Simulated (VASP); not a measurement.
# Ti5Si3 (P6_3/mcm) in VASP: electric field gradients with r2SCAN

Aim: the electric field gradients of Ti5Si3 with r2SCAN.

Everything below comes from runs of VASP 6.6.1. Logs are shortened: lines on timing, memory, paths and dates and some standing lists are left out, and cuts for length are marked.

### 1 The cell of the first run

Symmetry: P6_3/mcm, No. 193, hexagonal system. Conventional cell: a = 7.465 Å, b = 7.465 Å, c = 5.162 Å, α = 90.00°, β = 90.00°, γ = 120.00°. Ti (site symmetry 32) has 8 Ti at 2.58 to 3.13 Å and 6 Si at 2.64 Å within 3.4 Å. Within 3.4 Å of Ti (site symmetry m2m) lie 5 Si at 2.57 to 2.79 Å and 10 Ti at 3.13 to 3.24 Å. Si (site symmetry m2m) has 9 Ti at 2.57 to 2.79 Å and 2 Si at 3.05 Å within 3.4 Å.

### 2 Electric field gradients, r2SCAN

The input, POSCAR:

```
Ti5Si3
1.0
    7.4650001562      0.0000000000      0.0000000000
   -3.7325000781      6.4648797745      0.0000000000
    0.0000000000      0.0000000000      5.1620000000
Ti Si
10 6
Direct
    0.3333333333      0.6666666667      0.0000000000
    0.6666666667      0.3333333333      0.5000000000
    0.6666666667      0.3333333333      0.0000000000
    0.3333333333      0.6666666667      0.5000000000
    0.2506794092      0.0000000000      0.2500000000
    0.2506794092      0.2506794092      0.7500000000
    0.0000000000      0.2506794092      0.2500000000
    0.7493205908      0.0000000000      0.7500000000
    0.7493205908      0.7493205908      0.2500000000
    0.0000000000      0.7493205908      0.7500000000
    0.6082690850      0.0000000000      0.2500000000
    0.6082690850      0.6082690850      0.7500000000
    0.0000000000      0.6082690850      0.2500000000
    0.3917309150      0.0000000000      0.7500000000
    0.3917309150      0.3917309150      0.2500000000
    0.0000000000      0.3917309150      0.7500000000
```

The input, INCAR.step1:

```
ALGO = Normal ; EDIFF = 1E-4
ENCUT = 520 ; GGA = PE
ISMEAR = -1 ; LASPH = True
LCHARG = False ; LREAL = Auto
LWAVE = True ; NBANDS = 86
NELM = 80 ; PREC = Accurate
SIGMA = 0.05
```

The input, INCAR.step2:

```
ALGO = Normal ; EDIFF = 1E-8
ENCUT = 520 ; ISIF = 2
ISMEAR = -1 ; ISTART = 1
LASPH = True ; LCHARG = False
LEFG = True ; LMIXTAU = True
LREAL = Auto ; LWAVE = False
METAGGA = R2SCAN ; NBANDS = 86
NELM = 80 ; PREC = Accurate
SIGMA = 0.05
```

The input, KPOINTS:

```
k-points
0
Gamma
  5 5 7
```

Potentials or basis: VASP PAW PBE potentials, release 64 (Ti_sv, Si).

Started as:

```
cat potpaw_PBE.64/Ti_sv/POTCAR potpaw_PBE.64/Si/POTCAR > POTCAR
cp INCAR.step1 INCAR
mpirun -np 1 vasp_std > vasp.out
cp INCAR.step2 INCAR
mpirun -np 1 vasp_std > vasp.out
```

OUTCAR:

```text
EDIFF = 1E-8
   ENCUT = 520
   ISIF = 2
   ISMEAR = -1
   ISTART = 1
   LASPH = True
   LREAL = Auto
   METAGGA = R2SCAN
   NELM = 80
   PREC = Accurate

 ion  position               nearest neighbor table
   1  0.333  0.667  0.000-   4 2.58   4 2.58  14 2.64  13 2.64  11 2.64  16 2.64  15 2.64  12 2.64

   2  0.667  0.333  0.500-   3 2.58   3 2.58  11 2.64  16 2.64  14 2.64  13 2.64  12 2.64  15 2.64

   3  0.667  0.333  0.000-   2 2.58   2 2.58  11 2.64  16 2.64  14 2.64  13 2.64  12 2.64  15 2.64
[... 7 lines left out ...]
   9  0.749  0.749  0.250-  11 2.57  13 2.57  15 2.67  12 2.79  12 2.79
  10  0.000  0.749  0.750-  14 2.57  12 2.57  16 2.67  13 2.79  13 2.79
  11  0.608  0.000  0.250-   7 2.57   9 2.57   2 2.64   3 2.64   1 2.64   4 2.64   5 2.67   8 2.79
                             8 2.79  14 3.05  14 3.05
  12  0.608  0.608  0.750-   8 2.57  10 2.57   2 2.64   3 2.64   1 2.64   4 2.64   6 2.67   9 2.79
                             9 2.79  15 3.05  15 3.05
  13  0.000  0.608  0.250-   5 2.57   9 2.57   1 2.64   4 2.64   3 2.64   2 2.64   7 2.67  10 2.79
                            10 2.79  16 3.05  16 3.05
  14  0.392  0.000  0.750-   6 2.57  10 2.57   1 2.64   4 2.64   3 2.64   2 2.64   8 2.67   5 2.79
                             5 2.79  11 3.05  11 3.05
  15  0.392  0.392  0.250-   5 2.57   7 2.57   1 2.64   4 2.64   3 2.64   2 2.64   9 2.67   6 2.79
                             6 2.79  12 3.05  12 3.05
  16  0.000  0.392  0.750-   8 2.57   6 2.57   2 2.64   3 2.64   1 2.64   4 2.64  10 2.67   7 2.79
                             7 2.79  13 3.05  13 3.05

  LATTYP: Found a hexagonal cell.
 ALAT       =     7.4650001562
 C/A-ratio  =     0.6914936225

  Lattice vectors:

 A1 = (   7.4650001562,   0.0000000000,   0.0000000000)
 A2 = (  -3.7325000781,   6.4648797745,   0.0000000000)
 A3 = (   0.0000000000,   0.0000000000,   5.1620000000)

Analysis of symmetry for initial positions (statically):
=====================================================================
 Subroutine PRICEL returns:
 Original cell was already a primitive cell.

 Routine SETGRP: Setting up the symmetry group for a
 hexagonal supercell.

 Subroutine GETGRP returns: Found 24 space group operations
 (whereof 12 operations were pure point group operations)
 out of a pool of 24 trial point group operations.

The static configuration has the point symmetry D_3d.
 The point group associated with its full space group is D_6h.

Analysis of symmetry for dynamics (positions and initial velocities):
=====================================================================
 Subroutine PRICEL returns:
 Original cell was already a primitive cell.

 Routine SETGRP: Setting up the symmetry group for a
 hexagonal supercell.

 Subroutine GETGRP returns: Found 24 space group operations
 (whereof 12 operations were pure point group operations)
 out of a pool of 24 trial point group operations.

The dynamic configuration has the point symmetry D_3d.
 The point group associated with its full space group is D_6h.

 Subroutine INISYM returns: Found 24 space group operations
 (whereof 12 operations are pure point group operations),
 and found     1 'primitive' translations

----------------------------------------------------------------------------------------

                                     Primitive cell

  volume of cell :     249.1198

  direct lattice vectors                    reciprocal lattice vectors
     7.465000156  0.000000000  0.000000000     0.133958470  0.077340959  0.000000000
    -3.732500078  6.464879774  0.000000000     0.000000000  0.154681918  0.000000000
     0.000000000  0.000000000  5.162000000     0.000000000  0.000000000  0.193723363

  length of vectors
     7.465000156  7.465000156  5.162000000     0.154681918  0.154681918  0.193723363

  position of ions in fractional coordinates (direct lattice)
     0.333333333  0.666666667  0.000000000
     0.666666667  0.333333333  0.500000000
     0.666666667  0.333333333  0.000000000
     0.333333333  0.666666667  0.500000000
     0.250679409  0.000000000  0.250000000
     0.250679409  0.250679409  0.750000000
[... 105 lines left out ...]
   TEBEG  =    0.0;   TEEND  =   0.0 temperature during run
   PSTRESS=    0.0 pullay stress
   NELECT =     144.0000    total number of electrons
   NUPDOWN=      -1.0000    fix difference up-down
   EMIN   =  10.00;   EMAX   =-10.00  energy-range for DOS
   EFERMI =   0.00;   METHOD = LEGACY
   ISMEAR =    -1;   SIGMA  =   0.05  broadening in eV -4-tet -1-fermi 0-gaus
   EFERMI_NEDOS =   21; number of points for ismear=-14 and -15
   IALGO  =     38    algorithm
   IMIX   =      4    mixing-type and parameters
     AMIX     =   0.40;   BMIX     =  1.00
     AMIX_MAG =   1.60;   BMIX_MAG =  1.00
  volume/ion in A,a.u.               =      15.57       105.07
  Fermi-wavevector in a.u.,A,eV,Ry     =   1.363723  2.577063 25.303313  1.859741
  Thomas-Fermi vector in A             =   2.490101
   LORBIT       =      0    0 simple, 1 ext, 2 COOP (PROOUT), +10 PAW based schemes
   METAGGA = R2SCAN    functional components
   LHFCALC =     F    Hartree Fock is set to
   AEXX    =    0.0000 exact exchange contribution
   IVDW    =     0    specifies the selected vdW correction
   LEPSILON=     F    determine dielectric tensor
   LRPA    =     F    only Hartree local field effects (RPA)
 non-spin polarized calculation
  energy-cutoff  :      520.00
  volume of cell :      249.12
 maximum number of plane-waves:      6732
 NGX is ok and might be reduce to    56
   NGX = 27   NGY = 27   NGZ = 19

 number of electron     144.0000032 magnetization

 Free energy of the ion-electron system (eV)
  ---------------------------------------------------
  ext. energy  EPLUGINS =         0.00000000
  ---------------------------------------------------
  free energy    TOTEN  =      -195.06792696 eV

  energy without entropy =     -194.99216429  energy(sigma->0) =     -195.03004563

 E-fermi :   9.0906     XC(G=0): -12.4259

 val. band max:        9.0704825136   @ k =   0.0000   0.0000   0.2857
 cond. band min:       9.1071674269   @ k =   0.4000  -0.0000   0.2857
 fundamental gap:      0.0366849134
 Fermi energy:         9.0906054228

 k-point     1 :       0.0000    0.0000    0.0000
  band No.  band energies     occupation
      1     -50.2133      2.00000
      2     -50.1968      2.00000
      3     -50.1968      2.00000
      4     -50.1843      2.00000
      5     -50.1830      2.00000
      6     -50.1830      2.00000
[... 1729 lines left out ...]
     83      10.4507      0.00000
     84      10.5493      0.00000
 [bands above 84 left out]

------------------------ aborting loop because EDIFF is reached ----------------------------------------

  FORCE on cell =-STRESS in cart. coord.  units (eV):
  Direction    XX          YY          ZZ          XY          YZ          ZX
  --------------------------------------------------------------------------------------
  -------------------------------------------------------------------------------------
  Total       -1.9530294     -1.9530294     -4.1675565      0.0000000      0.0000000      0.0000000
  in kB      -12.5606205    -12.5606205    -26.8030248      0.0000000      0.0000000      0.0000000
  external PRESSURE =     -17.3080886 kB  Pullay stress =       0.0000000 kB

 VOLUME and BASIS-vectors are now :
 -----------------------------------------------------------------------------
  energy-cutoff  :      520.00
  volume of cell :      249.12
      direct lattice vectors                 reciprocal lattice vectors
     7.465000156  0.000000000  0.000000000     0.133958470  0.077340959  0.000000000
    -3.732500078  6.464879774  0.000000000     0.000000000  0.154681918  0.000000000
     0.000000000  0.000000000  5.162000000     0.000000000  0.000000000  0.193723363

 POSITION                                       TOTAL-FORCE (eV/Angst)
 -----------------------------------------------------------------------------------
     -0.00000      4.30992      0.00000        -0.000000      0.000000     -0.000000
      3.73250      2.15496      2.58100         0.000000      0.000000     -0.000000
      3.73250      2.15496      0.00000         0.000000      0.000000     -0.000000
     -0.00000      4.30992      2.58100        -0.000000      0.000000     -0.000000
      1.87132      0.00000      1.29050         0.044194      0.000000     -0.000000
      0.93566      1.62061      3.87150         0.022097      0.038273     -0.000000
[... 8 lines left out ...]
      1.46214      2.53249      1.29050        -0.002876     -0.004982      0.000000
     -1.46214      2.53249      3.87150         0.002876     -0.004982     -0.000000
 -----------------------------------------------------------------------------------
    total drift:                                0.000000     -0.000000     -0.000000

  FREE ENERGIE OF THE ION-ELECTRON SYSTEM (eV)
  ---------------------------------------------------
  free  energy   TOTEN  =      -195.0679269630 eV

  energy  without entropy=     -194.9921642929  energy(sigma->0) =     -195.03004563

 Electric field gradients (V/A^2)
---------------------------------------------------------------------
 ion       V_xx      V_yy      V_zz      V_xy      V_xz      V_yz
---------------------------------------------------------------------
   1       4.709     4.709    -9.417     0.000    -0.000    -0.000
   2       4.709     4.709    -9.417     0.000     0.000     0.000
   3       4.709     4.709    -9.417     0.000    -0.000    -0.000
   4       4.709     4.709    -9.417     0.000     0.000     0.000
   5      20.289   -34.588    14.299     0.003     0.000    -0.000
   6     -20.871     6.572    14.299    23.767     0.000     0.000
[... 8 lines left out ...]
  15     -21.842   -11.442    33.284     9.007    -0.000    -0.000
  16     -21.842   -11.442    33.284    -9.007    -0.000    -0.000
---------------------------------------------------------------------

 Electric field gradients after diagonalization (V/A^2)
 (convention: |V_zz| > |V_xx| > |V_yy|)
----------------------------------------------------------------------
 ion       V_xx      V_yy      V_zz     asymmetry (V_yy - V_xx)/ V_zz
----------------------------------------------------------------------
   1       4.709     4.709    -9.417       0.000
   2       4.709     4.709    -9.417       0.000
   3       4.709     4.709    -9.417       0.000
   4       4.709     4.709    -9.417       0.000
   5      20.289    14.299   -34.588       0.173
   6      20.294    14.299   -34.593       0.173
[... 8 lines left out ...]
  15     -27.042    -6.241    33.284       0.625
  16     -27.042    -6.242    33.284       0.625
----------------------------------------------------------------------

           NMR quadrupolar parameters

 Cq : quadrupolar parameter    Cq=e*Q*V_zz/h
 eta: asymmetry parameters     (V_yy - V_xx)/ V_zz
 Q  : nuclear electric quadrupole moment in mb (millibarn)
----------------------------------------------------------------------
 ion       Cq(MHz)       eta       Q (mb)
----------------------------------------------------------------------
   1      -0.023       0.000       1.000
   2      -0.023       0.000       1.000
   3      -0.023       0.000       1.000
   4      -0.023       0.000       1.000
   5      -0.084       0.173       1.000
   6      -0.084       0.173       1.000
[... 8 lines left out ...]
  15       0.080       0.625       1.000
  16       0.080       0.625       1.000
----------------------------------------------------------------------
```

Run time: 29 min. Hardware: 1 thread of Intel Xeon 6975P-C (Granite Rapids), shared host; peak memory 0.53 GiB.

What came out:

```
Free energy                             : -195.0679 eV
Pressure                                : -1.7 GPa
Largest force                           : 0.044 eV/Å
Band gap on the k mesh                  : zero (bands 72 and 73 overlap by 0.49 eV)
Largest electric field gradient by atom : Ti -9.4, -34.6 (each value once); Si +33.3 V/Å²
```

Forces in eV/Å, atoms in the order of the input:
```
Ti   0.000  0.000  0.000
Ti   0.000  0.000  0.000
Ti   0.000  0.000  0.000
Ti   0.000  0.000  0.000
Ti   0.044  0.000  0.000
Ti   0.022  0.038  0.000
Ti  -0.022  0.038  0.000
Ti  -0.044  0.000  0.000
Ti  -0.022 -0.038  0.000
Ti   0.022 -0.038  0.000
Si   0.006  0.000  0.000
Si   0.003  0.005  0.000
Si  -0.003  0.005  0.000
Si  -0.006  0.000  0.000
Si  -0.003 -0.005  0.000
Si   0.003 -0.005  0.000
```

Stress tensor (GPa, compression positive):
```
-1.26  0.00  0.00
 0.00 -1.26  0.00
 0.00  0.00 -2.68
```

Levels at points of the mesh, in eV from the Fermi level:
```
           k point  band 70  band 71  band 72  band 73  band 74  band 75
(0.00, 0.00, 0.00)    -0.62    -0.62    -0.46     0.25     0.25     0.59
```

Electric field gradients, principal values (V/Å²):
| atom | least | middle | greatest (by size) |
| --- | --- | --- | --- |
| 1 Ti | 4.709 | 4.709 | -9.417 |
| 2 Ti | 4.709 | 4.709 | -9.417 |
| 3 Ti | 4.709 | 4.709 | -9.417 |
| 4 Ti | 4.709 | 4.709 | -9.417 |
| 5 Ti | 14.299 | 20.289 | -34.588 |
| 6 Ti | 14.299 | 20.294 | -34.593 |
| 7 Ti | 14.299 | 20.289 | -34.588 |
| 8 Ti | 14.299 | 20.289 | -34.588 |
| 9 Ti | 14.299 | 20.294 | -34.593 |
| 10 Ti | 14.299 | 20.289 | -34.588 |
| 11 Si | -6.242 | -27.042 | 33.284 |
| 12 Si | -6.241 | -27.042 | 33.284 |
| 13 Si | -6.242 | -27.042 | 33.284 |
| 14 Si | -6.242 | -27.042 | 33.284 |
| 15 Si | -6.241 | -27.042 | 33.284 |
| 16 Si | -6.242 | -27.042 | 33.284 |

Caveat: without QUAD_EFG the Cq values of the log hold for a quadrupole moment of 1 mb, not for the nuclei; the PAW data sets were made with another functional, which shifts forces and pressure a little.

The gap in the log of VASP goes by the Fermi energy; the results here count the filled bands.